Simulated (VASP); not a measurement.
# LiNbO3 (R3c) in VASP: notebook

LiNbO3 is run at these levels: PBE; tasks: single point.

Program: VASP 6.6.1. These are calculated values, not measurements. Logs are shortened: lines on timing, memory, paths and dates and some standing lists are left out, and cuts for length are marked.

### 1 The cell of the first run

The structure is trigonal, space group R3c (No. 161). The conventional cell has a = 5.240 Å, b = 5.240 Å, c = 14.848 Å, α = 90.00°, β = 90.00°, γ = 120.00°. Within 2.8 Å of Li (site symmetry 3) lie 6 O at 2.12 to 2.35 Å. Nb (site symmetry 3) has 6 O at 1.92 to 2.23 Å within 2.5 Å. Within 2.5 Å of O (site symmetry 1) lie 2 Nb at 1.92 to 2.23 Å and 2 Li at 2.12 to 2.35 Å.

### 2 Single point, PBE (11.77 Å³/atom)

INCAR reads:

```
PREC = Accurate
ENCUT = 520
EDIFF = 1E-7
ISMEAR = 0
SIGMA = 0.05
LREAL = False
LASPH = True
NELM = 80
ALGO = Normal
ISIF = 2
LWAVE = False
LCHARG = False
GGA = PE
NBANDS = 45
```

KPOINTS reads:

```
regular mesh
0
Gamma
  6 6 6
```

POSCAR reads:

```
LiNbO3
1.0
    2.6200697419      1.5126979708      4.9494864138
   -2.6200697419      1.5126979708      4.9494864138
    0.0000000000     -3.0253959416      4.9494864138
Li Nb O
2 2 6
Direct
    0.2815913687      0.2815913687      0.2815913687
    0.7815913687      0.7815913687      0.7815913687
    0.0004900497      0.0004900497      0.0004900497
    0.5004900497      0.5004900497      0.5004900497
    0.1104619503      0.3580262714      0.7211003599
    0.7211003599      0.1104619503      0.3580262714
    0.3580262714      0.7211003599      0.1104619503
    0.2211003599      0.8580262714      0.6104619503
    0.8580262714      0.6104619503      0.2211003599
    0.6104619503      0.2211003599      0.8580262714
```

Potentials or basis: VASP PAW PBE potentials, release 64 (Li_sv, Nb_sv, O).

Run with:

```sh
$ cat potpaw_PBE.64/Li_sv/POTCAR potpaw_PBE.64/Nb_sv/POTCAR potpaw_PBE.64/O/POTCAR > POTCAR
$ mpirun -np 1 vasp_std > vasp.out
```

OUTCAR:

```text
PREC = Accurate
   ENCUT = 520
   EDIFF = 1E-7
   ISMEAR = 0
   LREAL = False
   LASPH = True
   NELM = 80
   ISIF = 2
   GGA = PE

 ion  position               nearest neighbor table
   1  0.282  0.282  0.282-   9 2.12  10 2.12   8 2.12
   2  0.782  0.782  0.782-   5 2.12   6 2.12   7 2.12
   3  0.000  0.000  0.000-   7 1.92   6 1.92   5 1.92  10 2.23   8 2.23   9 2.23
   4  0.500  0.500  0.500-   8 1.92  10 1.92   9 1.92   6 2.23   7 2.23   5 2.23
   5  0.110  0.358  0.721-   3 1.92   2 2.12   4 2.23
   6  0.721  0.110  0.358-   3 1.92   2 2.12   4 2.23
   7  0.358  0.721  0.110-   3 1.92   2 2.12   4 2.23
   8  0.221  0.858  0.610-   4 1.92   1 2.12   3 2.23
   9  0.858  0.610  0.221-   4 1.92   1 2.12   3 2.23
  10  0.610  0.221  0.858-   4 1.92   1 2.12   3 2.23

  LATTYP: Found a trigonal (rhomboedric) cell.
 ALAT       =     5.8008996168
 COS(alpha) =     0.5919954572

  Lattice vectors:

 A1 = (   2.6200697419,   1.5126979708,   4.9494864138)
 A2 = (  -2.6200697419,   1.5126979708,   4.9494864138)
 A3 = (   0.0000000000,  -3.0253959416,   4.9494864138)

Analysis of symmetry for initial positions (statically):
=====================================================================
 Subroutine PRICEL returns:
 Original cell was already a primitive cell.

 Routine SETGRP: Setting up the symmetry group for a
 trigonal (rhombohedral) supercell.

 Subroutine GETGRP returns: Found  6 space group operations
 (whereof  3 operations were pure point group operations)
 out of a pool of 12 trial point group operations.

The static configuration has the point symmetry C_3 .
 The point group associated with its full space group is C_3v.

Analysis of symmetry for dynamics (positions and initial velocities):
=====================================================================
 Subroutine PRICEL returns:
 Original cell was already a primitive cell.

 Routine SETGRP: Setting up the symmetry group for a
 trigonal (rhombohedral) supercell.

 Subroutine GETGRP returns: Found  6 space group operations
 (whereof  3 operations were pure point group operations)
 out of a pool of 12 trial point group operations.

The dynamic configuration has the point symmetry C_3 .
 The point group associated with its full space group is C_3v.

 Subroutine INISYM returns: Found  6 space group operations
 (whereof  3 operations are pure point group operations),
 and found     1 'primitive' translations

----------------------------------------------------------------------------------------

                                     Primitive cell

  volume of cell :     117.7000

  direct lattice vectors                    reciprocal lattice vectors
     2.620069742  1.512697971  4.949486414     0.190834615  0.110178416  0.067347055
    -2.620069742  1.512697971  4.949486414    -0.190834615  0.110178416  0.067347055
     0.000000000 -3.025395942  4.949486414     0.000000000 -0.220356832  0.067347055

  length of vectors
     5.800899617  5.800899617  5.800899617     0.230418661  0.230418661  0.230418661

  position of ions in fractional coordinates (direct lattice)
     0.281591369  0.281591369  0.281591369
     0.781591369  0.781591369  0.781591369
     0.000490050  0.000490050  0.000490050
     0.500490050  0.500490050  0.500490050
     0.110461950  0.358026271  0.721100360
     0.721100360  0.110461950  0.358026271
     0.358026271  0.721100360  0.110461950
     0.221100360  0.858026271  0.610461950
     0.858026271  0.610461950  0.221100360
     0.610461950  0.221100360  0.858026271

  ion indices of the primitive-cell ions
   primitive index   ion index
                 1           1
                 2           2
                 3           3
                 4           4
                 5           5
                 6           6
                 7           7
                 8           8
                 9           9
                10          10

----------------------------------------------------------------------------------------

 KPOINTS: regular mesh

Automatic generation of k-mesh.
 Grid dimensions read from file:
 generate k-points for:    6    6    6

 Generating k-lattice:

  Cartesian coordinates                     Fractional coordinates (reciprocal lattice)
     0.031805769  0.018363069  0.011224509     0.166666667  0.000000000  0.000000000
    -0.031805769  0.018363069  0.011224509     0.000000000  0.166666667  0.000000000
     0.000000000 -0.036726139  0.011224509     0.000000000  0.000000000  0.166666667

  Length of vectors
     0.038403110  0.038403110  0.038403110

  Shift w.r.t. Gamma in fractional coordinates (k-lattice)
     0.000000000  0.000000000  0.000000000

 Subroutine IBZKPT returns following result:
 ===========================================

 Found     32 irreducible k-points:

 Following reciprocal coordinates:
            Coordinates               Weight
  0.000000  0.000000  0.000000      1.000000
  0.166667 -0.000000  0.000000      6.000000
  0.333333  0.000000 -0.000000      6.000000
  0.500000  0.000000 -0.000000      3.000000
  0.166667  0.166667 -0.000000      6.000000
  0.333333  0.166667  0.000000     12.000000
[... 16 lines left out ...]
  0.500000  0.500000  0.166667      6.000000
 -0.333333  0.500000  0.166667     12.000000
 [... further k-points ...]
   k-points           NKPTS =     32   k-points in BZ     NKDIM =     32   number of bands    NBANDS=     45
   number of dos      NEDOS =    301   number of ions     NIONS =     10
   total plane-waves  NPLWV = 110592
   dimension x,y,z NGX =    48 NGY =   48 NGZ =   48
   dimension x,y,z NGXF=    96 NGYF=   96 NGZF=   96
   ions per type =               2   2   6
   NGX,Y,Z   is equivalent  to a cutoff of  13.76, 13.76, 13.76 a.u.
   NGXF,Y,Z  is equivalent  to a cutoff of  27.51, 27.51, 27.51 a.u.
 SYSTEM =  unknown system
   PREC   = accura    normal or accurate (medium, high low for compatibility)
   ISTART =      0    job   : 0-new  1-cont  2-samecut
   ICHARG =      2    charge: 1-file 2-atom 10-const
   ISPIN  =      1    spin polarized calculation?
   LNONCOLLINEAR =      F non collinear calculations
   LSORBIT =      F    spin-orbit coupling
   LASPH  =      T    aspherical Exc in radial PAW
   ENCUT  =  520.0 eV  38.22 Ry    6.18 a.u.  10.79 10.79 10.79*2*pi/ulx,y,z
   NELM   =     80;   NELMIN=  2; NELMDL= -5     # of ELM steps
   EDIFF  = 0.1E-06   stopping-criterion for ELM
   LREAL  =      F    real-space projection
   EDIFFG = 0.1E-05   stopping-criterion for IOM
   NSW    =      0    number of steps for IOM
   IBRION =     -1    ionic relax: 0-MD 1-quasi-New 2-CG
   NFREE  =      0    steps in history (QN), initial steepest desc. (CG)
   ISIF   =      2    stress and relaxation
   ISYM   =      2    0-nonsym 1-usesym 2-fastsym
   POTIM  = 0.5000    time-step for ionic-motion
   TEBEG  =    0.0;   TEEND  =   0.0 temperature during run
   PSTRESS=    0.0 pullay stress
   NELECT =      68.0000    total number of electrons
   NUPDOWN=      -1.0000    fix difference up-down
   EMIN   =  10.00;   EMAX   =-10.00  energy-range for DOS
   EFERMI =   0.00;   METHOD = LEGACY
   ISMEAR =     0;   SIGMA  =   0.05  broadening in eV -4-tet -1-fermi 0-gaus
   EFERMI_NEDOS =   21; number of points for ismear=-14 and -15
   IALGO  =     38    algorithm
   IMIX   =      4    mixing-type and parameters
     AMIX     =   0.40;   BMIX     =  1.00
     AMIX_MAG =   1.60;   BMIX_MAG =  1.00
  volume/ion in A,a.u.               =      11.77        79.43
  Fermi-wavevector in a.u.,A,eV,Ry     =   1.363491  2.576625 25.294700  1.859108
  Thomas-Fermi vector in A             =   2.489889
   LORBIT       =      0    0 simple, 1 ext, 2 COOP (PROOUT), +10 PAW based schemes
   GGA     = PE    functional components
   LHFCALC =     F    Hartree Fock is set to
   AEXX    =    0.0000 exact exchange contribution
   IVDW    =     0    specifies the selected vdW correction
   LEPSILON=     F    determine dielectric tensor
   LRPA    =     F    only Hartree local field effects (RPA)
 non-spin polarized calculation
 Gauss-broadening in eV      SIGMA  =   0.05
  energy-cutoff  :      520.00
  volume of cell :      117.70
 maximum number of plane-waves:      3205
 NGX is ok and might be reduce to    48

 number of electron      67.9999992 magnetization

 Free energy of the ion-electron system (eV)
  ---------------------------------------------------
  ext. energy  EPLUGINS =         0.00000000
  ---------------------------------------------------
  free energy    TOTEN  =       -79.62373492 eV

  energy without entropy =      -79.62373492  energy(sigma->0) =      -79.62373492

 E-fermi :   2.9816     XC(G=0): -10.2827

 val. band max:        2.7180862422   @ k =   0.0000   0.0000   0.0000
 cond. band min:       5.9198604088   @ k =   0.1667   0.1667  -0.0000
 fundamental gap:      3.2017741666
 Fermi energy:         2.9816097180

 k-point     1 :       0.0000    0.0000    0.0000
  band No.  band energies     occupation
      1     -51.8868      2.00000
      2     -51.8786      2.00000
      3     -40.1539      2.00000
      4     -40.1525      2.00000
      5     -28.0413      2.00000
      6     -28.0413      2.00000
[... 37 lines left out ...]
     44      11.4877      0.00000
     45      11.4878      0.00000

 k-point     2 :       0.1667   -0.0000    0.0000
  band No.  band energies     occupation
      1     -51.8863      2.00000
      2     -51.8791      2.00000
      3     -40.1538      2.00000
      4     -40.1525      2.00000
      5     -28.0360      2.00000
      6     -28.0353      2.00000
[... 1048 lines left out ...]
 k-point    24 :      -0.3333    0.5000    0.1667
  band No.  band energies     occupation
      1     -51.8833      2.00000
      2     -51.8820      2.00000
      3     -40.1533      2.00000
      4     -40.1531      2.00000
      5     -28.0411      2.00000
      6     -28.0396      2.00000
[... 37 lines left out ...]
     44      11.1684      0.00000
     45      12.4435      0.00000

 [... further k-points ...]

------------------------ aborting loop because EDIFF is reached ----------------------------------------

  FORCE on cell =-STRESS in cart. coord.  units (eV):
  Direction    XX          YY          ZZ          XY          YZ          ZX
  --------------------------------------------------------------------------------------
  -------------------------------------------------------------------------------------
  Total       -7.7963791     -7.7963791    -11.8049063      0.0000000      0.0000000      0.0000000
  in kB     -106.1272882   -106.1272882   -160.6928911      0.0000000      0.0000000      0.0000000
  external PRESSURE =    -124.3158225 kB  Pullay stress =       0.0000000 kB

 VOLUME and BASIS-vectors are now :
 -----------------------------------------------------------------------------
  energy-cutoff  :      520.00
  volume of cell :      117.70
      direct lattice vectors                 reciprocal lattice vectors
     2.620069742  1.512697971  4.949486414     0.190834615  0.110178416  0.067347055
    -2.620069742  1.512697971  4.949486414    -0.190834615  0.110178416  0.067347055
     0.000000000 -3.025395942  4.949486414     0.000000000 -0.220356832  0.067347055

 POSITION                                       TOTAL-FORCE (eV/Angst)
 -----------------------------------------------------------------------------------
      0.00000      0.00000      4.18120         0.000000     -0.000000      0.031465
      0.00000      0.00000     11.60543         0.000000      0.000000      0.031465
      0.00000      0.00000      0.00728         0.000000     -0.000000      0.825845
      0.00000      0.00000      7.43151         0.000000      0.000000      0.825845
     -0.64864     -1.47293      5.88785         0.445259     -0.641643     -0.285770
      1.59992      0.17473      5.88785         0.333050      0.706427     -0.285770
     -0.95128      1.29820      5.88785        -0.778309     -0.064784     -0.285770
     -1.66879     -0.21450      8.36260         0.778309     -0.064784     -0.285770
      0.64864      1.55246      8.36260        -0.445259     -0.641643     -0.285770
      1.02015     -1.33797      8.36260        -0.333050      0.706427     -0.285770
 -----------------------------------------------------------------------------------
    total drift:                               -0.000000      0.000000      0.000328

  FREE ENERGIE OF THE ION-ELECTRON SYSTEM (eV)
  ---------------------------------------------------
  free  energy   TOTEN  =       -79.6237349230 eV

  energy  without entropy=      -79.6237349230  energy(sigma->0) =      -79.62373492
```

It took 2.5 min on 1 thread of Intel Xeon 6975P-C (Granite Rapids), shared host; peak memory 0.38 GiB.

Results:

```yaml
Free_energy: -79.6237 eV
Largest_force: 0.832 eV/Å
Band_gap_on_the_k_mesh: 3.20 eV (least direct gap 3.21 eV)
```

Forces in eV/Å, atoms in the order of the input:
```
Li   0.000  0.000  0.031
Li   0.000  0.000  0.031
Nb   0.000  0.000  0.826
Nb   0.000  0.000  0.826
O    0.445 -0.642 -0.286
O    0.333  0.706 -0.286
O   -0.778 -0.065 -0.286
O    0.778 -0.065 -0.286
O   -0.445 -0.642 -0.286
O   -0.333  0.706 -0.286
```

Caveat: the cutoff is under 1.25 times the usual one of these potentials, so pressure, stress and relaxed cells hold a basis-set (Pulay) error. A hybrid or GW would open this gap; PBE tends to underestimate it.

### 3 Single point, PBE (11.77 Å³/atom)

INCAR reads:

```
SYSTEM = LiNbO3
PREC = Accurate
ENCUT = 520
EDIFF = 1E-6
ISMEAR = 0
SIGMA = 0.05
LREAL = .False.
LASPH = .True.
NELM = 80
ALGO = Normal
ISIF = 2
LWAVE = .False.
LCHARG = .False.
GGA = PE
NBANDS = 45
```

KPOINTS reads:

```
Automatic mesh
0
Gamma
  6 6 6
  0 0 0
```

Changes to POSCAR since step 2:

```diff
@@ -2,5 +2,5 @@
 1.0
-    2.6200697419      1.5126979708      4.9494864138
-   -2.6200697419      1.5126979708      4.9494864138
-    0.0000000000     -3.0253959416      4.9494864138
+    2.6624215741      1.5371498125      4.7932733019
+   -2.6624215741      1.5371498125      4.7932733019
+    0.0000000000     -3.0742996250      4.7932733019
 Li Nb O
```

Potentials or basis: VASP PAW PBE potentials, release 64 (Li_sv, Nb_sv, O).

Run with:

```sh
$ cat potpaw_PBE.64/Li_sv/POTCAR potpaw_PBE.64/Nb_sv/POTCAR potpaw_PBE.64/O/POTCAR > POTCAR
$ mpirun -np 1 vasp_std > vasp.out
```

It took 1.9 min on 1 thread of Intel Xeon 6975P-C (Granite Rapids), shared host; peak memory 0.33 GiB.

Results (log left out):

* Free energy: -79.6632 eV
* Largest force: 0.917 eV/Å
* Band gap on the k mesh: 3.21 eV (least direct gap 3.23 eV)

Forces on the atoms (eV/Å):
```
Li   0.000  0.000  0.004
Li   0.000  0.000  0.004
Nb   0.000  0.000  0.731
Nb   0.000  0.000  0.731
O    0.578 -0.668 -0.245
O    0.290  0.835 -0.245
O   -0.868 -0.167 -0.245
O    0.868 -0.167 -0.245
O   -0.578 -0.668 -0.245
O   -0.290  0.835 -0.245
```

Levels at points of the mesh, in eV from the valence-band top:
| k point | band 30 | band 31 | band 32 | band 33 | band 34 | band 35 | band 36 | band 37 | band 38 | band 39 |
| --- | --- | --- | --- | --- | --- | --- | --- | --- | --- | --- |
| (0.00, 0.00, 0.00) | -0.67 | -0.65 | -0.53 | 0.00 | 0.00 | 3.23 | 3.23 | 3.65 | 4.54 | 4.54 |
| (0.50, 0.00, 0.00) | -0.40 | -0.30 | -0.30 | -0.22 | -0.22 | 3.44 | 3.44 | 4.18 | 4.18 | 4.36 |
| (0.50, 0.50, 0.00) | -0.99 | -0.74 | -0.63 | -0.51 | -0.19 | 3.30 | 3.69 | 4.07 | 4.11 | 4.62 |
| (0.50, 0.50, 0.50) | -0.60 | -0.30 | -0.30 | -0.30 | -0.30 | 4.09 | 4.09 | 4.27 | 4.27 | 4.27 |

Caveat: the cutoff is under 1.25 times the usual one of these potentials, so pressure, stress and relaxed cells hold a basis-set (Pulay) error. A hybrid or GW would open this gap; PBE tends to underestimate it.

(Continued in part 2 of 2.)
